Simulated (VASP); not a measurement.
# AlCo in VASP: a series of runs

The runs below take AlCo through single point, with PBEsol.

All numbers are computed with VASP 6.6.1; they aren't measurements. Logs are shortened: lines on timing, memory, paths and dates and some standing lists are left out, and cuts for length are marked.

### Step 1. The cell of the first run

The cell holds a wire or tube with vacuum around it, 12 atoms: a = 14.600 Å, b = 14.900 Å, c = 2.640 Å, α = 90.00°, β = 90.00°, γ = 90.00°.

### Step 2. Single point, PBEsol

INCAR

```
SYSTEM = AlCo
  ALGO = Normal
  EDIFF = 1E-6
  ENCUT = 520
  GGA = PS
  ISIF = 2
  ISMEAR = 0
  LASPH = .TRUE.
  LCHARG = .FALSE.
  LREAL = .FALSE.
  LWAVE = .FALSE.
  NBANDS = 48
  NELM = 60
  PREC = Accurate
  SIGMA = 0.05
```

KPOINTS

```
k-points
0
G
  1 1 19
  0 0 0
```

POSCAR

```
AlCo
1.0
   14.6000000000      0.0000000000      0.0000000000
    0.0000000000     14.9000000000      0.0000000000
    0.0000000000      0.0000000000      2.6398724735
Al Co
6 6
Direct
    0.3833675601      0.3191897069      0.0000000000
    0.4106814996      0.5000000000      0.0000000000
    0.3833675601      0.6808102931      0.0000000000
    0.6166324399      0.3191897069      0.0000000000
    0.5893185004      0.5000000000      0.0000000000
    0.6166324399      0.6808102931      0.0000000000
    0.2999334534      0.4227553743      0.5000000000
    0.2999334534      0.5772446257      0.5000000000
    0.5000000000      0.3882617315      0.5000000000
    0.5000000000      0.6117382685      0.5000000000
    0.7000665466      0.4227553743      0.5000000000
    0.7000665466      0.5772446257      0.5000000000
```

Potentials or basis: VASP PAW PBE potentials, release 64 (Al, Co).

Launch:

```bash
cat potpaw_PBE.64/Al/POTCAR potpaw_PBE.64/Co/POTCAR > POTCAR
mpirun -np 1 vasp_std > vasp.out
```

OUTCAR:

```text
SYSTEM = AlCo
   EDIFF = 1E-6
   ENCUT = 520
   GGA = PS
   ISIF = 2
   ISMEAR = 0
   LASPH = .TRUE.
   LREAL = .FALSE.
   NELM = 60
   PREC = Accurate

 ion  position               nearest neighbor table
   1  0.383  0.319  0.000-   7 2.37   7 2.37   9 2.39   9 2.39   2 2.72
   2  0.411  0.500  0.000-   7 2.38   8 2.38   7 2.38   8 2.38   9 2.49  10 2.49   9 2.49  10 2.49
                             5 2.61   3 2.72   1 2.72
   3  0.383  0.681  0.000-   8 2.37   8 2.37  10 2.39  10 2.39   2 2.72
   4  0.617  0.319  0.000-  11 2.37  11 2.37   9 2.39   9 2.39   5 2.72
   5  0.589  0.500  0.000-  11 2.38  12 2.38  11 2.38  12 2.38   9 2.49  10 2.49   9 2.49  10 2.49
                             2 2.61   4 2.72   6 2.72
   6  0.617  0.681  0.000-  12 2.37  12 2.37  10 2.39  10 2.39   5 2.72
   7  0.300  0.423  0.500-   8 2.30   1 2.37   1 2.37   2 2.38   2 2.38   9 2.97
   8  0.300  0.577  0.500-   7 2.30   3 2.37   3 2.37   2 2.38   2 2.38  10 2.97
   9  0.500  0.388  0.500-   1 2.39   4 2.39   1 2.39   4 2.39   2 2.49   2 2.49   5 2.49   5 2.49
                             7 2.97  11 2.97
  10  0.500  0.612  0.500-   3 2.39   6 2.39   3 2.39   6 2.39   2 2.49   5 2.49   5 2.49   2 2.49
                             8 2.97  12 2.97
  11  0.700  0.423  0.500-  12 2.30   4 2.37   4 2.37   5 2.38   5 2.38   9 2.97
  12  0.700  0.577  0.500-  11 2.30   6 2.37   6 2.37   5 2.38   5 2.38  10 2.97

  LATTYP: Found a simple orthorhombic cell.
 ALAT       =     2.6398724735
 B/A-ratio  =     5.5305701872
 C/A-ratio  =     5.6442120404

  Lattice vectors:

 A1 = (   0.0000000000,   0.0000000000,   2.6398724735)
 A2 = (  14.6000000000,   0.0000000000,   0.0000000000)
 A3 = (   0.0000000000,  14.9000000000,   0.0000000000)

Analysis of symmetry for initial positions (statically):
=====================================================================
 Subroutine PRICEL returns:
 Original cell was already a primitive cell.

 Routine SETGRP: Setting up the symmetry group for a
 simple orthorhombic supercell.

 Subroutine GETGRP returns: Found  8 space group operations
 (whereof  8 operations were pure point group operations)
 out of a pool of  8 trial point group operations.

The static configuration has the point symmetry D_2h.

Analysis of symmetry for dynamics (positions and initial velocities):
=====================================================================
 Subroutine PRICEL returns:
 Original cell was already a primitive cell.

 Routine SETGRP: Setting up the symmetry group for a
 simple orthorhombic supercell.

 Subroutine GETGRP returns: Found  8 space group operations
 (whereof  8 operations were pure point group operations)
 out of a pool of  8 trial point group operations.

The dynamic configuration has the point symmetry D_2h.

 Subroutine INISYM returns: Found  8 space group operations
 (whereof  8 operations are pure point group operations),
 and found     1 'primitive' translations

----------------------------------------------------------------------------------------

                                     Primitive cell

  volume of cell :     574.2779

  direct lattice vectors                    reciprocal lattice vectors
    14.600000000  0.000000000  0.000000000     0.068493151  0.000000000  0.000000000
     0.000000000 14.900000000  0.000000000     0.000000000  0.067114094  0.000000000
     0.000000000  0.000000000  2.639872474     0.000000000  0.000000000  0.378806177

  length of vectors
    14.600000000 14.900000000  2.639872474     0.068493151  0.067114094  0.378806177

  position of ions in fractional coordinates (direct lattice)
     0.383367560  0.319189707  0.000000000
     0.410681500  0.500000000  0.000000000
     0.383367560  0.680810293  0.000000000
     0.616632440  0.319189707  0.000000000
     0.589318500  0.500000000  0.000000000
     0.616632440  0.680810293  0.000000000
     0.299933453  0.422755374  0.500000000
     0.299933453  0.577244626  0.500000000
     0.500000000  0.388261732  0.500000000
     0.500000000  0.611738268  0.500000000
     0.700066547  0.422755374  0.500000000
     0.700066547  0.577244626  0.500000000

  ion indices of the primitive-cell ions
   primitive index   ion index
                 1           1
                 2           2
                 3           3
                 4           4
                 5           5
                 6           6
                 7           7
                 8           8
                 9           9
                10          10
                11          11
                12          12

----------------------------------------------------------------------------------------

 KPOINTS: k-points

Automatic generation of k-mesh.
 Grid dimensions read from file:
 generate k-points for:    1    1   19

 Generating k-lattice:

  Cartesian coordinates                     Fractional coordinates (reciprocal lattice)
     0.068493151  0.000000000  0.000000000     1.000000000  0.000000000  0.000000000
     0.000000000  0.067114094  0.000000000     0.000000000  1.000000000  0.000000000
     0.000000000  0.000000000  0.019937167     0.000000000  0.000000000  0.052631579

  Length of vectors
     0.068493151  0.067114094  0.019937167

  Shift w.r.t. Gamma in fractional coordinates (k-lattice)
     0.000000000  0.000000000  0.000000000

 Subroutine IBZKPT returns following result:
 ===========================================

 Found     10 irreducible k-points:

 Following reciprocal coordinates:
            Coordinates               Weight
  0.000000  0.000000  0.000000      1.000000
  0.000000  0.000000  0.052632      2.000000
  0.000000  0.000000  0.105263      2.000000
  0.000000  0.000000  0.157895      2.000000
  0.000000  0.000000  0.210526      2.000000
  0.000000  0.000000  0.263158      2.000000
  0.000000  0.000000  0.315789      2.000000
  0.000000  0.000000  0.368421      2.000000
  0.000000  0.000000  0.421053      2.000000
  0.000000  0.000000  0.473684      2.000000
   k-points           NKPTS =     10   k-points in BZ     NKDIM =     10   number of bands    NBANDS=     48
   number of dos      NEDOS =    301   number of ions     NIONS =     12
   total plane-waves  NPLWV = 250880
   dimension x,y,z NGX =   112 NGY =  112 NGZ =   20
   dimension x,y,z NGXF=   224 NGYF=  224 NGZF=   40
   ions per type =               6   6
   NGX,Y,Z   is equivalent  to a cutoff of  12.75, 12.50, 12.59 a.u.
   NGXF,Y,Z  is equivalent  to a cutoff of  25.51, 24.99, 25.19 a.u.
 SYSTEM =  AlCo
   PREC   = accura    normal or accurate (medium, high low for compatibility)
   ISTART =      0    job   : 0-new  1-cont  2-samecut
   ICHARG =      2    charge: 1-file 2-atom 10-const
   ISPIN  =      1    spin polarized calculation?
   LNONCOLLINEAR =      F non collinear calculations
   LSORBIT =      F    spin-orbit coupling
   LASPH  =      T    aspherical Exc in radial PAW
   ENCUT  =  520.0 eV  38.22 Ry    6.18 a.u.  27.15 27.70  4.91*2*pi/ulx,y,z
   NELM   =     60;   NELMIN=  2; NELMDL= -5     # of ELM steps
   EDIFF  = 0.1E-05   stopping-criterion for ELM
   LREAL  =      F    real-space projection
   EDIFFG = 0.1E-04   stopping-criterion for IOM
   NSW    =      0    number of steps for IOM
   IBRION =     -1    ionic relax: 0-MD 1-quasi-New 2-CG
   NFREE  =      0    steps in history (QN), initial steepest desc. (CG)
   ISIF   =      2    stress and relaxation
   ISYM   =      2    0-nonsym 1-usesym 2-fastsym
   POTIM  = 0.5000    time-step for ionic-motion
   TEBEG  =    0.0;   TEEND  =   0.0 temperature during run
   PSTRESS=    0.0 pullay stress
   NELECT =      72.0000    total number of electrons
   NUPDOWN=      -1.0000    fix difference up-down
   EMIN   =  10.00;   EMAX   =-10.00  energy-range for DOS
   EFERMI =   0.00;   METHOD = LEGACY
   ISMEAR =     0;   SIGMA  =   0.05  broadening in eV -4-tet -1-fermi 0-gaus
   EFERMI_NEDOS =   21; number of points for ismear=-14 and -15
   IALGO  =     38    algorithm
   IMIX   =      4    mixing-type and parameters
     AMIX     =   0.40;   BMIX     =  1.00
     AMIX_MAG =   1.60;   BMIX_MAG =  1.00
  volume/ion in A,a.u.               =      47.86       322.95
  Fermi-wavevector in a.u.,A,eV,Ry     =   0.819367  1.548379  9.134432  0.671362
  Thomas-Fermi vector in A             =   1.930159
   LORBIT       =      0    0 simple, 1 ext, 2 COOP (PROOUT), +10 PAW based schemes
   GGA     = PS    functional components
   LHFCALC =     F    Hartree Fock is set to
   AEXX    =    0.0000 exact exchange contribution
   IVDW    =     0    specifies the selected vdW correction
   LEPSILON=     F    determine dielectric tensor
   LRPA    =     F    only Hartree local field effects (RPA)
 non-spin polarized calculation
 Gauss-broadening in eV      SIGMA  =   0.05
  energy-cutoff  :      520.00
  volume of cell :      574.28
 maximum number of plane-waves:     15530
 NGX is ok and might be reduce to   112

 number of electron      71.9999982 magnetization

 Free energy of the ion-electron system (eV)
  ---------------------------------------------------
  ext. energy  EPLUGINS =         0.00000000
  ---------------------------------------------------
  free energy    TOTEN  =       -65.24221169 eV

  energy without entropy =      -65.21566096  energy(sigma->0) =      -65.22893632

 E-fermi :  -0.7542     XC(G=0):  -4.3779

 val. band max:       -0.7654202349   @ k =   0.0000   0.0000   0.4737
 cond. band min:      -0.7532005464   @ k =   0.0000   0.0000   0.0526
 fundamental gap:      0.0122196885
 Fermi energy:        -0.7542430841

 k-point     1 :       0.0000    0.0000    0.0000
  band No.  band energies     occupation
      1     -10.8844      2.00000
      2      -9.2099      2.00000
      3      -9.1310      2.00000
      4      -7.7830      2.00000
      5      -7.1133      2.00000
      6      -6.1626      2.00000
[... 40 lines left out ...]
     47       1.5586      0.00000
     48       2.6322      0.00000
[... 457 lines left out ...]
     47       2.7647      0.00000
     48       3.2457      0.00000

------------------------ aborting loop because EDIFF is reached ----------------------------------------

  FORCE on cell =-STRESS in cart. coord.  units (eV):
  Direction    XX          YY          ZZ          XY          YZ          ZX
  --------------------------------------------------------------------------------------
  -------------------------------------------------------------------------------------
  Total        0.1684419      0.1717329      0.2023753      0.0000000      0.0000000      0.0000000
  in kB        0.4699359      0.4791175      0.5646068      0.0000000      0.0000000      0.0000000
  external PRESSURE =       0.5045534 kB  Pullay stress =       0.0000000 kB

 VOLUME and BASIS-vectors are now :
 -----------------------------------------------------------------------------
  energy-cutoff  :      520.00
  volume of cell :      574.28
      direct lattice vectors                 reciprocal lattice vectors
    14.600000000  0.000000000  0.000000000     0.068493151  0.000000000  0.000000000
     0.000000000 14.900000000  0.000000000     0.000000000  0.067114094  0.000000000
     0.000000000  0.000000000  2.639872474     0.000000000  0.000000000  0.378806177

 POSITION                                       TOTAL-FORCE (eV/Angst)
 -----------------------------------------------------------------------------------
      5.59717      4.75593      0.00000         0.011420     -0.018023     -0.000000
      5.99595      7.45000      0.00000         0.011037      0.000000     -0.000000
      5.59717     10.14407      0.00000         0.011420      0.018023     -0.000000
      9.00283      4.75593      0.00000        -0.011420     -0.018023     -0.000000
      8.60405      7.45000      0.00000        -0.011037      0.000000     -0.000000
      9.00283     10.14407      0.00000        -0.011420      0.018023     -0.000000
      4.37903      6.29906      1.31994        -0.024953     -0.002882     -0.000000
      4.37903      8.60094      1.31994        -0.024953      0.002882      0.000000
      7.30000      5.78510      1.31994         0.000000      0.006388     -0.000000
      7.30000      9.11490      1.31994         0.000000     -0.006388     -0.000000
     10.22097      6.29906      1.31994         0.024953     -0.002882      0.000000
     10.22097      8.60094      1.31994         0.024953      0.002882      0.000000
 -----------------------------------------------------------------------------------
    total drift:                               -0.000000      0.000000     -0.000000

  FREE ENERGIE OF THE ION-ELECTRON SYSTEM (eV)
  ---------------------------------------------------
  free  energy   TOTEN  =       -65.2422116902 eV

  energy  without entropy=      -65.2156609582  energy(sigma->0) =      -65.22893632
```

It took 5.7 min on 1 thread of Intel Xeon 6975P-C (Granite Rapids), shared host; peak memory 0.62 GiB.

What came out:

```
Free energy            : -65.2422 eV
Largest force          : 0.025 eV/Å
Band gap on the k mesh : zero (bands 36 and 37 overlap by 0.74 eV)
```

Forces on the atoms (eV/Å):
```
Al   0.011 -0.018  0.000
Al   0.011  0.000  0.000
Al   0.011  0.018  0.000
Al  -0.011 -0.018  0.000
Al  -0.011  0.000  0.000
Al  -0.011  0.018  0.000
Co  -0.025 -0.003  0.000
Co  -0.025  0.003  0.000
Co   0.000  0.006  0.000
Co   0.000 -0.006  0.000
Co   0.025 -0.003  0.000
Co   0.025  0.003  0.000
```

Caveat: the PAW data sets were made with another functional, which shifts forces and pressure a little; the run has no spin polarisation. Spin polarisation is off, so any magnetic state and its effect on volume and gap are missing.

### Step 3. Single point, PBEsol

This run uses another cell than the first one.

INCAR

```
SYSTEM = AlCo
PREC     = Accurate       ! precision mode
ENCUT    = 520            ! plane-wave cutoff, eV
EDIFF    = 1E-7           ! SCF threshold, eV
ISMEAR   = 0              ! smearing method
SIGMA    = 0.05           ! smearing width, eV
LREAL    = .FALSE.        ! projectors in reciprocal space
LASPH    = .TRUE.         ! aspherical terms in the spheres
NELM     = 60             ! most SCF steps
ALGO     = Normal         ! electronic algorithm
ISIF     = 2              ! what is computed and relaxed
LWAVE    = .FALSE.        ! write WAVECAR
LCHARG   = .TRUE.         ! write CHGCAR
GGA      = PS             ! functional
LELF     = .TRUE.         ! ELF
LVHAR    = .TRUE.       
NBANDS   = 48             ! bands
```

KPOINTS

```
regular mesh
0
G
  1 1 19
  0 0 0
```

POSCAR

```
AlCo
1.0
   14.6000000000      0.0000000000      0.0000000000
    0.0000000000     14.9000000000      0.0000000000
    0.0000000000      0.0000000000      2.8225855362
Al Co
6 6
Direct
    0.4033361118      0.3105647291      0.0000000000
    0.4033361118      0.5000000000      0.0000000000
    0.4033361118      0.6894352709      0.0000000000
    0.5966638882      0.3105647291      0.0000000000
    0.5966638882      0.5000000000      0.0000000000
    0.5966638882      0.6894352709      0.0000000000
    0.3066722235      0.4052823646      0.5000000000
    0.3066722235      0.5947176354      0.5000000000
    0.5000000000      0.4052823646      0.5000000000
    0.5000000000      0.5947176354      0.5000000000
    0.6933277765      0.4052823646      0.5000000000
    0.6933277765      0.5947176354      0.5000000000
```

Potentials or basis: VASP PAW PBE potentials, release 64 (Al, Co).

Launch:

```bash
cat potpaw_PBE.64/Al/POTCAR potpaw_PBE.64/Co/POTCAR > POTCAR
mpirun -np 1 vasp_std > vasp.out
```

It took 7 min on 1 thread of Intel Xeon 6975P-C (Granite Rapids), shared host; peak memory 0.71 GiB.

It converged, with:

| Item | Value |
| --- | --- |
| Free energy | -64.1410 eV |
| Largest force | 1.257 eV/Å |
| Band gap on the k mesh | zero (bands 36 and 37 overlap by 0.59 eV) |

Forces on the atoms (eV/Å):
```
Al  -0.843  0.764  0.000
Al  -0.949  0.000  0.000
Al  -0.843 -0.764  0.000
Al   0.843  0.764  0.000
Al   0.949  0.000  0.000
Al   0.843 -0.764  0.000
Co   1.244  0.184  0.000
Co   1.244 -0.184  0.000
Co   0.000 -0.566  0.000
Co   0.000  0.566  0.000
Co  -1.244  0.184  0.000
Co  -1.244 -0.184  0.000
```

Levels at points of the mesh, in eV from the Fermi level:
| k point | band 32 | band 33 | band 34 | band 35 | band 36 | band 37 | band 38 | band 39 | band 40 | band 41 |
| --- | --- | --- | --- | --- | --- | --- | --- | --- | --- | --- |
| (0.00, 0.00, 0.00) | -0.33 | -0.28 | -0.21 | -0.17 | -0.16 | -0.05 | -0.04 | -0.04 | 0.02 | 0.07 |

Caveat: the PAW data sets were made with another functional, which shifts forces and pressure a little; the run has no spin polarisation. Spin polarisation is off, so any magnetic state and its effect on volume and gap are missing.

### Step 4. Single point, PBEsol

INCAR

```
PREC = Accurate
ENCUT = 520
EDIFF = 1E-6
ISMEAR = 0
SIGMA = 0.05
LREAL = Auto
LASPH = True
NELM = 60
ALGO = Normal
ISIF = 2
LWAVE = False
LCHARG = True
GGA = PS
LELF = True
LVHAR = True
NBANDS = 62
```

KPOINTS

```
Automatic mesh
0
Gamma
  1 1 19
```

POSCAR

```
AlCo
1.0
   17.5000000000      0.0000000000      0.0000000000
    0.0000000000     17.8000000000      0.0000000000
    0.0000000000      0.0000000000      2.8225855362
Al Co
8 8
Direct
    0.2580640969      0.5000000000      0.0000000000
    0.4193546990      0.3414277789      0.0000000000
    0.4193546990      0.5000000000      0.0000000000
    0.4193546990      0.6585722211      0.0000000000
    0.5806453010      0.3414277789      0.0000000000
    0.5806453010      0.5000000000      0.0000000000
    0.5806453010      0.6585722211      0.0000000000
    0.7419359031      0.5000000000      0.0000000000
    0.3387093979      0.4207138894      0.5000000000
    0.3387093979      0.5792861106      0.5000000000
    0.5000000000      0.2621416683      0.5000000000
    0.5000000000      0.4207138894      0.5000000000
    0.5000000000      0.5792861106      0.5000000000
    0.5000000000      0.7378583317      0.5000000000
    0.6612906021      0.4207138894      0.5000000000
    0.6612906021      0.5792861106      0.5000000000
```

Launch:

```bash
cat potpaw_PBE.64/Al/POTCAR potpaw_PBE.64/Co/POTCAR > POTCAR
mpirun -np 1 vasp_std > vasp.out
```

Run time: 22 min. Hardware: 1 thread of Intel Xeon Platinum 8488C (Sapphire Rapids), shared host; peak memory 1.1 GiB.

It converged, with:

| Quantity | Value |
| --- | --- |
| Free energy | -90.0054 eV |
| Largest force | 1.302 eV/Å |
| Band gap on the k mesh | zero (bands 48 and 49 overlap by 0.40 eV) |

Forces on the atoms (eV/Å):
```
Al   0.698  0.000  0.000
Al  -0.362 -0.498  0.000
Al  -0.438  0.000  0.000
Al  -0.362  0.498  0.000
Al   0.362 -0.498  0.000
Al   0.438  0.000  0.000
Al   0.362  0.498  0.000
Al  -0.698  0.000  0.000
Co   0.324  0.248  0.000
Co   0.324 -0.248  0.000
Co   0.000  1.302  0.000
Co   0.000  0.134  0.000
Co   0.000 -0.134  0.000
Co   0.000 -1.302  0.000
Co  -0.324  0.248  0.000
Co  -0.324 -0.248  0.000
```

Levels at points of the mesh, in eV from the Fermi level:
| k point | band 44 | band 45 | band 46 | band 47 | band 48 | band 49 | band 50 | band 51 |
| --- | --- | --- | --- | --- | --- | --- | --- | --- |
| (0.00, 0.00, 0.00) | -0.34 | -0.26 | -0.25 | -0.21 | -0.17 | -0.16 | -0.12 | -0.11 |

Caveat: the PAW data sets were made with another functional, which shifts forces and pressure a little; the run has no spin polarisation.

### Step 5. The runs side by side

```csv
cell,gap on the mesh (eV),largest force (eV/Å)
"a = 14.600, b = 14.900, c = 2.640 Å, 12 atoms, atomic positions A",none,0.03
"a = 14.600, b = 14.900, c = 2.823 Å, 12 atoms, atomic positions B",none,1.26
"a = 17.500, b = 17.800, c = 2.823 Å, 16 atoms, atomic positions C",none,1.30
```

Alike in all rows: task single point; level PBEsol; potentials or basis VASP PAW PBE potentials, release 64 (Al, Co); no spin polarisation; k mesh 1 × 1 × 19; cutoff (eV) 520; smearing gaussian 0.05 eV.

Caveats: the PAW data sets were made with another functional, which shifts forces and pressure a little; the run has no spin polarisation.

Total energies depend on the potentials used, so only differences within one code and one set of settings carry meaning.
